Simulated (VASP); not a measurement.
# C (R-3m) in VASP: single point with PBEsol

Aim: the single point of C with PBEsol.

All numbers are computed with VASP 6.6.1; they aren't measurements. Logs are shortened: lines on timing, memory, paths and dates and some standing lists are left out, and cuts for length are marked.

## 1. The cell of the first run

Symmetry: R-3m, No. 166, trigonal system. Conventional cell: a = 2.507 Å, b = 2.507 Å, c = 30.950 Å, α = 90.00°, β = 90.00°, γ = 120.00°. Within 2.0 Å of C (site symmetry 3m) lie 4 C at 1.54 Å. C (site symmetry 3m) has 4 C at 1.54 Å within 2.0 Å. Within 2.0 Å of C (site symmetry 3m) lie 4 C at 1.54 Å. C (site symmetry 3m) has 4 C at 1.54 to 1.56 Å within 2.0 Å. C (site symmetry 3m) has 4 C at 1.54 to 1.56 Å within 2.0 Å.

## 2. Single point, PBEsol

Input file INCAR:

```
PREC = Accurate
ENCUT = 520
EDIFF = 1E-7
ISMEAR = 0
SIGMA = 0.02
LREAL = False
LASPH = True
NELM = 60
ALGO = Normal
ISIF = 2
LWAVE = False
LCHARG = False
GGA = PS
NBANDS = 31
```

Input file KPOINTS:

```
regular mesh
0
Gamma
  12 12 12
```

Input file POSCAR:

```
C
1.0
    1.2534254631      0.7236655285     10.3166055267
   -1.2534254631      0.7236655285     10.3166055267
    0.0000000000     -1.4473310571     10.3166055267
C
10
Direct
    0.0248213836      0.0248213836      0.0248213836
    0.9751786164      0.9751786164      0.9751786164
    0.1086887033      0.1086887033      0.1086887033
    0.8913112967      0.8913112967      0.8913112967
    0.1583654062      0.1583654062      0.1583654062
    0.8416345938      0.8416345938      0.8416345938
    0.3748635506      0.3748635506      0.3748635506
    0.6251364494      0.6251364494      0.6251364494
    0.4253185270      0.4253185270      0.4253185270
    0.5746814730      0.5746814730      0.5746814730
```

Potentials or basis: VASP PAW PBE potentials, release 64 (C).

The run is started by

```sh
$ cat potpaw_PBE.64/C/POTCAR > POTCAR
$ mpirun -np 1 vasp_std > vasp.out
```

OUTCAR:

```text
PREC = Accurate
   ENCUT = 520
   EDIFF = 1E-7
   ISMEAR = 0
   LREAL = False
   LASPH = True
   NELM = 60
   ISIF = 2
   GGA = PS

 ion  position               nearest neighbor table
   1  0.025  0.025  0.025-   2 1.54   7 1.54   7 1.54   7 1.54
   2  0.975  0.975  0.975-   1 1.54   8 1.54   8 1.54   8 1.54
   3  0.109  0.109  0.109-   9 1.54   9 1.54   9 1.54   5 1.54
   4  0.891  0.891  0.891-  10 1.54  10 1.54  10 1.54   6 1.54
   5  0.158  0.158  0.158-   6 1.54   6 1.54   6 1.54   3 1.54
   6  0.842  0.842  0.842-   5 1.54   5 1.54   5 1.54   4 1.54
   7  0.375  0.375  0.375-   1 1.54   1 1.54   1 1.54   9 1.56
   8  0.625  0.625  0.625-   2 1.54   2 1.54   2 1.54  10 1.56
   9  0.425  0.425  0.425-   3 1.54   3 1.54   3 1.54   7 1.56
  10  0.575  0.575  0.575-   4 1.54   4 1.54   4 1.54   8 1.56

  LATTYP: Found a trigonal (rhomboedric) cell.
 ALAT       =    10.4176348939
 COS(alpha) =     0.9710473209

  Lattice vectors:

 A1 = (   1.2534254631,   0.7236655285,  10.3166055267)
 A2 = (  -1.2534254631,   0.7236655285,  10.3166055267)
 A3 = (   0.0000000000,  -1.4473310571,  10.3166055267)

Analysis of symmetry for initial positions (statically):
=====================================================================
 Subroutine PRICEL returns:
 Original cell was already a primitive cell.

 Routine SETGRP: Setting up the symmetry group for a
 trigonal (rhombohedral) supercell.

 Subroutine GETGRP returns: Found 12 space group operations
 (whereof 12 operations were pure point group operations)
 out of a pool of 12 trial point group operations.

The static configuration has the point symmetry D_3d.

Analysis of symmetry for dynamics (positions and initial velocities):
=====================================================================
 Subroutine PRICEL returns:
 Original cell was already a primitive cell.

 Routine SETGRP: Setting up the symmetry group for a
 trigonal (rhombohedral) supercell.

 Subroutine GETGRP returns: Found 12 space group operations
 (whereof 12 operations were pure point group operations)
 out of a pool of 12 trial point group operations.

The dynamic configuration has the point symmetry D_3d.

 Subroutine INISYM returns: Found 12 space group operations
 (whereof 12 operations are pure point group operations),
 and found     1 'primitive' translations

[... 115 lines left out ...]
   NFREE  =      0    steps in history (QN), initial steepest desc. (CG)
   ISIF   =      2    stress and relaxation
   ISYM   =      2    0-nonsym 1-usesym 2-fastsym
   POTIM  = 0.5000    time-step for ionic-motion
   TEBEG  =    0.0;   TEEND  =   0.0 temperature during run
   PSTRESS=    0.0 pullay stress
   NELECT =      40.0000    total number of electrons
   NUPDOWN=      -1.0000    fix difference up-down
   EMIN   =  10.00;   EMAX   =-10.00  energy-range for DOS
   EFERMI =   0.00;   METHOD = LEGACY
   ISMEAR =     0;   SIGMA  =   0.02  broadening in eV -4-tet -1-fermi 0-gaus
   EFERMI_NEDOS =   21; number of points for ismear=-14 and -15
   IALGO  =     38    algorithm
   IMIX   =      4    mixing-type and parameters
     AMIX     =   0.40;   BMIX     =  1.00
     AMIX_MAG =   1.60;   BMIX_MAG =  1.00
  volume/ion in A,a.u.               =       5.61        37.89
  Fermi-wavevector in a.u.,A,eV,Ry     =   1.462132  2.763029 29.086955  2.137831
  Thomas-Fermi vector in A             =   2.578382
   LORBIT       =      0    0 simple, 1 ext, 2 COOP (PROOUT), +10 PAW based schemes
   GGA     = PS    functional components
   LHFCALC =     F    Hartree Fock is set to
   AEXX    =    0.0000 exact exchange contribution
   IVDW    =     0    specifies the selected vdW correction
   LEPSILON=     F    determine dielectric tensor
   LRPA    =     F    only Hartree local field effects (RPA)
 non-spin polarized calculation
 Gauss-broadening in eV      SIGMA  =   0.02
  energy-cutoff  :      520.00
  volume of cell :       56.15
 maximum number of plane-waves:      1538
 NGX is ok and might be reduce to    80

 number of electron      39.9999997 magnetization

 Free energy of the ion-electron system (eV)
  ---------------------------------------------------
  ext. energy  EPLUGINS =         0.00000000
  ---------------------------------------------------
  free energy    TOTEN  =       -96.18226914 eV

  energy without entropy =      -96.18226914  energy(sigma->0) =      -96.18226914

 E-fermi :  10.0805     XC(G=0): -13.4810

 val. band max:        9.9673896020   @ k =   0.0000   0.0000   0.0000
 cond. band min:      14.3457524497   @ k =  -0.3333  -0.3333   0.0833
 fundamental gap:      4.3783628477
 Fermi energy:        10.0804765244

 k-point     1 :       0.0000    0.0000    0.0000
  band No.  band energies     occupation
      1     -11.8139      2.00000
      2     -10.7474      2.00000
      3     -10.6749      2.00000
      4      -7.5494      2.00000
      5      -7.5290      2.00000
      6      -1.7583      2.00000
[... 805 lines left out ...]
     30      20.5497      0.00000
     31      20.8192      0.00000

 [... further k-points ...]

------------------------ aborting loop because EDIFF is reached ----------------------------------------

  FORCE on cell =-STRESS in cart. coord.  units (eV):
  Direction    XX          YY          ZZ          XY          YZ          ZX
  --------------------------------------------------------------------------------------
  -------------------------------------------------------------------------------------
  Total        0.3892992      0.3892992      0.3685126      0.0000000     -0.0000000     -0.0000000
  in kB       11.1088622     11.1088622     10.5157063      0.0000000     -0.0000000     -0.0000000
  external PRESSURE =      10.9111436 kB  Pullay stress =       0.0000000 kB

 VOLUME and BASIS-vectors are now :
 -----------------------------------------------------------------------------
  energy-cutoff  :      520.00
  volume of cell :       56.15
      direct lattice vectors                 reciprocal lattice vectors
     1.253425463  0.723665528 10.316605527     0.398906847  0.230308976  0.032310369
    -1.253425463  0.723665528 10.316605527    -0.398906847  0.230308976  0.032310369
     0.000000000 -1.447331057 10.316605527     0.000000000 -0.460617952  0.032310369

 POSITION                                       TOTAL-FORCE (eV/Angst)
 -----------------------------------------------------------------------------------
      0.00000     -0.00000      0.76822         0.000000     -0.000000      0.000793
      0.00000     -0.00000     30.18160         0.000000      0.000000     -0.000793
      0.00000     -0.00000      3.36390         0.000000      0.000000     -0.000575
      0.00000     -0.00000     27.58592         0.000000     -0.000000      0.000575
      0.00000     -0.00000      4.90138         0.000000      0.000000     -0.000607
      0.00000     -0.00000     26.04844         0.000000     -0.000000      0.000607
      0.00000     -0.00000     11.60196         0.000000     -0.000000      0.005405
      0.00000     -0.00000     19.34786         0.000000      0.000000     -0.005405
      0.00000     -0.00000     13.16353         0.000000      0.000000     -0.005429
      0.00000     -0.00000     17.78629         0.000000     -0.000000      0.005429
 -----------------------------------------------------------------------------------
    total drift:                                0.000000      0.000000      0.000000

  FREE ENERGIE OF THE ION-ELECTRON SYSTEM (eV)
  ---------------------------------------------------
  free  energy   TOTEN  =       -96.1822691440 eV

  energy  without entropy=      -96.1822691440  energy(sigma->0) =      -96.18226914
```

stdout:

```text
POSCAR found type information on POSCAR C
 POSCAR found :  1 types and      10 ions
 scaLAPACK will be used
 -----------------------------------------------------------------------------
|                                                                             |
|                                                                             |
|     You enforced a specific xc type in the INCAR file but a different       |
|     I HOPE YOU KNOW WHAT YOU ARE DOING!                                     |
|                                                                             |
 -----------------------------------------------------------------------------

 LDA part: xc-table for (Slater+PW92), standard interpolation
 POSCAR, INCAR and KPOINTS ok, starting setup
 FFT: planning ... GRIDC
 FFT: planning ... GRID_SOFT
 FFT: planning ... GRID
 WAVECAR not read
 entering main loop
```

Run time: 73 min. Hardware: 1 thread of Intel Xeon Platinum 8259CL at 2.50GHz (Skylake/Cascade Lake), shared host; peak memory 0.96 GiB.

What came out:

```yaml
Free_energy: -96.1823 eV
Pressure: 1.1 GPa
Largest_force: 0.005 eV/Å
Band_gap_on_the_k_mesh: 4.38 eV (least direct gap 5.32 eV)
```

Forces in eV/Å, atoms in the order of the input:
```
C    0.000  0.000  0.001
C    0.000  0.000 -0.001
C    0.000  0.000 -0.001
C    0.000  0.000  0.001
C    0.000  0.000 -0.001
C    0.000  0.000  0.001
C    0.000  0.000  0.005
C    0.000  0.000 -0.005
C    0.000  0.000 -0.005
C    0.000  0.000  0.005
```

Caveat: the PAW data sets were made with another functional, which shifts forces and pressure a little. A k mesh can miss the band edges.
